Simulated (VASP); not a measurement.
# Ir (P6_3/mmc) in VASP: single point with HSE06

Aim: the single point of Ir with HSE06.

Everything below comes from runs of VASP 6.6.1. Logs are shortened: lines on timing, memory, paths and dates and some standing lists are left out, and cuts for length are marked.

### 1 The cell of the first run

The structure is hexagonal, space group P6_3/mmc (No. 194). The conventional cell has a = 2.727 Å, b = 2.727 Å, c = 4.368 Å, α = 90.00°, β = 90.00°, γ = 120.00°. Within 3.5 Å of Ir (site symmetry -6m2) lie 12 Ir at 2.69 to 2.73 Å.

This isn't the form of Ir at room conditions, which is fcc.

### 2 Single point, HSE06 (14.06 Å³/atom)

Contents of POSCAR:

```
Ir
1.0
    2.7269610373      0.0000000000      0.0000000000
   -1.3634805186      2.3616175334      0.0000000000
    0.0000000000      0.0000000000      4.3675590097
Ir
2
Direct
    0.3333333333      0.6666666667      0.7500000000
    0.6666666667      0.3333333333      0.2500000000
```

Contents of INCAR.step1:

```
SYSTEM = Ir
ALGO = Normal
EDIFF = 1E-5
ENCUT = 520
GGA = PE
ISIF = 2
ISMEAR = 0
LASPH = .True.
LREAL = .False.
LWAVE = .True.
NBANDS = 16
NELM = 100
PREC = Accurate
SIGMA = 0.05
```

Contents of INCAR.step2:

```
SYSTEM = Ir
ALGO = Normal
EDIFF = 1E-6
ENCUT = 520
GGA = PE
HFSCREEN = 0.2079
ISIF = 2
ISMEAR = 0
ISTART = 1
LASPH = .True.
LCHARG = .True.
LELF = .True.
LHFCALC = .True.
LREAL = .False.
LVHAR = .True.
LWAVE = .False.
NBANDS = 16
NELM = 100
PREC = Accurate
PRECFOCK = Normal
SIGMA = 0.05
```

Contents of KPOINTS:

```
k-points
0
Gamma
  8 8 6
  0 0 0
```

Potentials or basis: VASP PAW PBE potentials, release 64 (Ir).

The run is started by

```sh
cat potpaw_PBE.64/Ir/POTCAR > POTCAR
cp INCAR.step1 INCAR
mpirun -np 1 vasp_std > vasp.out
cp INCAR.step2 INCAR
mpirun -np 1 vasp_std > vasp.out
```

OUTCAR:

```text
SYSTEM = Ir
   EDIFF = 1E-6
   ENCUT = 520
   GGA = PE
   HFSCREEN = 0.2079
   ISIF = 2
   ISMEAR = 0
   ISTART = 1
   LASPH = .True.
   LHFCALC = .True.
   LREAL = .False.
   NELM = 100
   PREC = Accurate
   PRECFOCK = Normal

 ion  position               nearest neighbor table
   1  0.333  0.667  0.750-   2 2.69   2 2.69   2 2.69   2 2.69   2 2.69   2 2.69
   2  0.667  0.333  0.250-   1 2.69   1 2.69   1 2.69   1 2.69   1 2.69   1 2.69

  LATTYP: Found a hexagonal cell.
 ALAT       =     2.7269610373
 C/A-ratio  =     1.6016213470

  Lattice vectors:

 A1 = (   2.7269610373,   0.0000000000,   0.0000000000)
 A2 = (  -1.3634805186,   2.3616175334,   0.0000000000)
 A3 = (   0.0000000000,   0.0000000000,   4.3675590097)

Analysis of symmetry for initial positions (statically):
=====================================================================
 Subroutine PRICEL returns:
 Original cell was already a primitive cell.

 Routine SETGRP: Setting up the symmetry group for a
 hexagonal supercell.

 Subroutine GETGRP returns: Found 24 space group operations
 (whereof 12 operations were pure point group operations)
 out of a pool of 24 trial point group operations.

The static configuration has the point symmetry D_3d.
 The point group associated with its full space group is D_6h.

Analysis of symmetry for dynamics (positions and initial velocities):
=====================================================================
 Subroutine PRICEL returns:
 Original cell was already a primitive cell.

 Routine SETGRP: Setting up the symmetry group for a
 hexagonal supercell.

 Subroutine GETGRP returns: Found 24 space group operations
 (whereof 12 operations were pure point group operations)
 out of a pool of 24 trial point group operations.

The dynamic configuration has the point symmetry D_3d.
 The point group associated with its full space group is D_6h.

 Subroutine INISYM returns: Found 24 space group operations
 (whereof 12 operations are pure point group operations),
 and found     1 'primitive' translations

----------------------------------------------------------------------------------------

                                     Primitive cell

  volume of cell :      28.1273

  direct lattice vectors                    reciprocal lattice vectors
     2.726961037  0.000000000  0.000000000     0.366708576  0.211719295  0.000000000
    -1.363480519  2.361617533  0.000000000     0.000000000  0.423438591  0.000000000
     0.000000000  0.000000000  4.367559010     0.000000000  0.000000000  0.228960845

  length of vectors
     2.726961037  2.726961037  4.367559010     0.423438591  0.423438591  0.228960845

  position of ions in fractional coordinates (direct lattice)
     0.333333333  0.666666667  0.750000000
     0.666666667  0.333333333  0.250000000

  ion indices of the primitive-cell ions
   primitive index   ion index
                 1           1
                 2           2

----------------------------------------------------------------------------------------

 KPOINTS: k-points

Automatic generation of k-mesh.
 Grid dimensions read from file:
 generate k-points for:    8    8    6

 Generating k-lattice:

  Cartesian coordinates                     Fractional coordinates (reciprocal lattice)
     0.045838572  0.026464912  0.000000000     0.125000000  0.000000000  0.000000000
     0.000000000  0.052929824  0.000000000     0.000000000  0.125000000  0.000000000
     0.000000000  0.000000000  0.038160141     0.000000000  0.000000000  0.166666667

  Length of vectors
     0.052929824  0.052929824  0.038160141

  Shift w.r.t. Gamma in fractional coordinates (k-lattice)
     0.000000000  0.000000000  0.000000000

 Subroutine IBZKPT returns following result:
 ===========================================

 Found     40 irreducible k-points:

 Following reciprocal coordinates:
            Coordinates               Weight
  0.000000  0.000000  0.000000      1.000000
  0.125000 -0.000000  0.000000      6.000000
  0.250000 -0.000000  0.000000      6.000000
  0.375000  0.000000  0.000000      6.000000
  0.500000 -0.000000  0.000000      3.000000
  0.125000  0.125000  0.000000      6.000000
[... 16 lines left out ...]
  0.250000 -0.000000  0.333333     12.000000
  0.375000  0.000000  0.333333     12.000000
 [... further k-points ...]
   k-points           NKPTS =     40   k-points in BZ     NKDIM =    384   number of bands    NBANDS=     16
   number of dos      NEDOS =    301   number of ions     NIONS =      2
   total plane-waves  NPLWV =  12800
   dimension x,y,z NGX =    20 NGY =   20 NGZ =   32
   dimension x,y,z NGXF=    40 NGYF=   40 NGZF=   64
   ions per type =               2
   NGX,Y,Z   is equivalent  to a cutoff of  12.19, 12.19, 12.18 a.u.
   NGXF,Y,Z  is equivalent  to a cutoff of  24.39, 24.39, 24.36 a.u.
 SYSTEM =  Ir
   PREC   = accura    normal or accurate (medium, high low for compatibility)
   ISTART =      1    job   : 0-new  1-cont  2-samecut
   ICHARG =      0    charge: 1-file 2-atom 10-const
   ISPIN  =      1    spin polarized calculation?
   LNONCOLLINEAR =      F non collinear calculations
   LSORBIT =      F    spin-orbit coupling
   LASPH  =      T    aspherical Exc in radial PAW
   ENCUT  =  520.0 eV  38.22 Ry    6.18 a.u.   5.07  5.07  8.12*2*pi/ulx,y,z
   NELM   =    100;   NELMIN=  2; NELMDL=  0     # of ELM steps
   EDIFF  = 0.1E-05   stopping-criterion for ELM
   LREAL  =      F    real-space projection
   EDIFFG = 0.1E-04   stopping-criterion for IOM
   NSW    =      0    number of steps for IOM
   IBRION =     -1    ionic relax: 0-MD 1-quasi-New 2-CG
   NFREE  =      0    steps in history (QN), initial steepest desc. (CG)
   ISIF   =      2    stress and relaxation
   ISYM   =      3    0-nonsym 1-usesym 2-fastsym
   POTIM  = 0.5000    time-step for ionic-motion
   TEBEG  =    0.0;   TEEND  =   0.0 temperature during run
   PSTRESS=    0.0 pullay stress
   NELECT =      18.0000    total number of electrons
   NUPDOWN=      -1.0000    fix difference up-down
   EMIN   =  10.00;   EMAX   =-10.00  energy-range for DOS
   EFERMI =   0.00;   METHOD = LEGACY
   ISMEAR =     0;   SIGMA  =   0.05  broadening in eV -4-tet -1-fermi 0-gaus
   EFERMI_NEDOS =   21; number of points for ismear=-14 and -15
   IALGO  =     38    algorithm
   IMIX   =      1    mixing-type and parameters
     AMIX     =   0.40;   BMIX     =  1.00
     AMIX_MAG =   1.60;   BMIX_MAG =  1.00
  volume/ion in A,a.u.               =      14.06        94.91
  Fermi-wavevector in a.u.,A,eV,Ry     =   1.410771  2.665971 27.079339  1.990275
  Thomas-Fermi vector in A             =   2.532691
   LORBIT       =      0    0 simple, 1 ext, 2 COOP (PROOUT), +10 PAW based schemes
   GGA     = PE    functional components
   LHFCALC =     T    Hartree Fock is set to
   PRECFOCK=normal    Normal, Fast or Accurate (Low or Medium for compatibility)
   ENCUT4O =  -1.0   cutoff for four orbital integrals eV
   NKREDX  =     1    reduce k-point grid by
   NKREDY  =     1    reduce k-point grid by
   NKREDZ  =     1    reduce k-point grid by
   AEXX    =    0.2500 exact exchange contribution
   HFSCREEN=    0.2079 screening length (either q_TF or 0.3 A-1)
   HFSCREENC=   0.2079 screening length for correlation (either q_TF or 0.3 A-1)
   ENCUTFOCK=  -1.0 apply spherical cutoff to Coloumb kernel
   IVDW    =     0    specifies the selected vdW correction
   LEPSILON=     F    determine dielectric tensor
   LRPA    =     F    only Hartree local field effects (RPA)
 non-spin polarized calculation
 Gauss-broadening in eV      SIGMA  =   0.05
  energy-cutoff  :      520.00
  volume of cell :       28.13
 maximum number of plane-waves:       772
  NGX = 16; NGY = 16; NGZ = 28

 number of electron      18.0000000 magnetization

 Free energy of the ion-electron system (eV)
  ---------------------------------------------------
  ext. energy  EPLUGINS =         0.00000000
  ---------------------------------------------------
  free energy    TOTEN  =       -20.03234737 eV

  energy without entropy =      -20.03020976  energy(sigma->0) =      -20.03127857

 E-fermi :  10.3327     XC(G=0): -11.3870

 val. band max:       10.3204397046   @ k =   0.0000   0.0000   0.3333
 cond. band min:      10.3596256797   @ k =   0.1250  -0.0000   0.3333
 fundamental gap:      0.0391859751
 Fermi energy:        10.3327034994

 k-point     1 :       0.0000    0.0000    0.0000
  band No.  band energies     occupation
      1      -2.1598      2.00000
      2       1.0531      2.00000
      3       5.6555      2.00000
      4       5.6555      2.00000
      5       5.7011      2.00000
      6       6.4272      2.00000
[... 8 lines left out ...]
     15      28.1177      0.00000
     16      29.1198      0.00000

 k-point     2 :       0.1250   -0.0000    0.0000
  band No.  band energies     occupation
      1      -1.4983      2.00000
      2       1.6035      2.00000
      3       4.8604      2.00000
      4       6.0685      2.00000
      5       6.2423      2.00000
      6       6.2970      2.00000
[... 8 lines left out ...]
     15      28.8226      0.00000
     16      29.7630      0.00000

 k-point     3 :       0.2500   -0.0000    0.0000
  band No.  band energies     occupation
      1       0.1434      2.00000
      2       2.3414      2.00000
      3       4.2519      2.00000
      4       4.5249      2.00000
      5       5.6645      2.00000
      6       6.0345      2.00000
[... 8 lines left out ...]
     15      27.4982      0.00000
     16      27.5189      0.00000

 k-point     4 :       0.3750    0.0000    0.0000
  band No.  band energies     occupation
      1       1.4806      2.00000
      2       1.9323      2.00000
      3       2.8224      2.00000
      4       5.4088      2.00000
      5       5.4374      2.00000
      6       6.3175      2.00000
[... 8 lines left out ...]
     15      24.2329      0.00000
     16      25.6846      0.00000

 k-point     5 :       0.5000   -0.0000    0.0000
  band No.  band energies     occupation
      1       1.5771      2.00000
      2       1.8318      2.00000
      3       2.3288      2.00000
      4       5.2159      2.00000
      5       6.1322      2.00000
      6       6.3040      2.00000
[... 8 lines left out ...]
     15      22.6705      0.00000
     16      22.9265      0.00000

 k-point     6 :       0.1250    0.1250    0.0000
  band No.  band energies     occupation
      1      -0.3073      2.00000
      2       2.4481      2.00000
      3       4.1549      2.00000
      4       4.8882      2.00000
      5       5.7802      2.00000
      6       5.9100      2.00000
[... 8 lines left out ...]
     15      26.7719      0.00000
     16      28.7084      0.00000
[... 267 lines left out ...]
 k-point    21 :       0.0000    0.0000    0.3333
  band No.  band energies     occupation
      1      -0.8326      2.00000
      2       1.0259      2.00000
      3       5.2200      2.00000
      4       5.3516      2.00000
      5       5.3516      2.00000
      6       5.8308      2.00000
[... 8 lines left out ...]
     15      26.7512      0.00000
     16      30.2949      0.00000

 k-point    22 :       0.1250   -0.0000    0.3333
  band No.  band energies     occupation
      1      -0.2354      2.00000
      2       1.6594      2.00000
      3       4.7051      2.00000
      4       4.9337      2.00000
      5       5.1623      2.00000
      6       5.7825      2.00000
[... 8 lines left out ...]
     15      27.5891      0.00000
     16      29.6098      0.00000

 k-point    23 :       0.2500   -0.0000    0.3333
  band No.  band energies     occupation
      1       0.9450      2.00000
      2       2.6007      2.00000
      3       3.5276      2.00000
      4       4.5187      2.00000
      5       5.1936      2.00000
      6       6.4068      2.00000
[... 8 lines left out ...]
     15      27.0343      0.00000
     16      28.7567      0.00000

 k-point    24 :       0.3750    0.0000    0.3333
  band No.  band energies     occupation
      1       1.1966      2.00000
      2       2.1226      2.00000
      3       3.2620      2.00000
      4       3.9718      2.00000
      5       6.4163      2.00000
      6       6.7478      2.00000
[... 8 lines left out ...]
     15      25.7599      0.00000
     16      26.8434      0.00000

 [... further k-points ...]
[... 5 lines left out ...]
  --------------------------------------------------------------------------------------
  -------------------------------------------------------------------------------------
  Total        0.3943192      0.3943192      0.4782929      0.0000000      0.0000000      0.0000000
  in kB       22.4611086     22.4611086     27.2443997      0.0000000      0.0000000      0.0000000
  external PRESSURE =      24.0555390 kB  Pullay stress =       0.0000000 kB

 VOLUME and BASIS-vectors are now :
 -----------------------------------------------------------------------------
  energy-cutoff  :      520.00
  volume of cell :       28.13
      direct lattice vectors                 reciprocal lattice vectors
     2.726961037  0.000000000  0.000000000     0.366708576  0.211719295  0.000000000
    -1.363480519  2.361617533  0.000000000     0.000000000  0.423438591  0.000000000
     0.000000000  0.000000000  4.367559010     0.000000000  0.000000000  0.228960845

 POSITION                                       TOTAL-FORCE (eV/Angst)
 -----------------------------------------------------------------------------------
     -0.00000      1.57441      3.27567         0.000000     -0.000000     -0.000000
      1.36348      0.78721      1.09189        -0.000000      0.000000      0.000000
 -----------------------------------------------------------------------------------
    total drift:                                0.000000     -0.000000      0.000000

  FREE ENERGIE OF THE ION-ELECTRON SYSTEM (eV)
  ---------------------------------------------------
  free  energy   TOTEN  =       -20.0323473727 eV

  energy  without entropy=      -20.0302097633  energy(sigma->0) =      -20.03127857
```

It took 1.5 h on 1 thread of AMD EPYC 9R45 (Zen 5), shared host; peak memory 0.25 GiB.

Results:

* Free energy: -20.0323 eV
* Pressure: 2.4 GPa
* Band gap on the k mesh: zero (bands 9 and 10 overlap by 3.82 eV)

Caveat: the PAW data sets were made with another functional, which shifts forces and pressure a little; spin-orbit coupling is left out, which moves the levels of the heavy elements.

The gap in the log of VASP goes by the Fermi energy; the results here count the filled bands.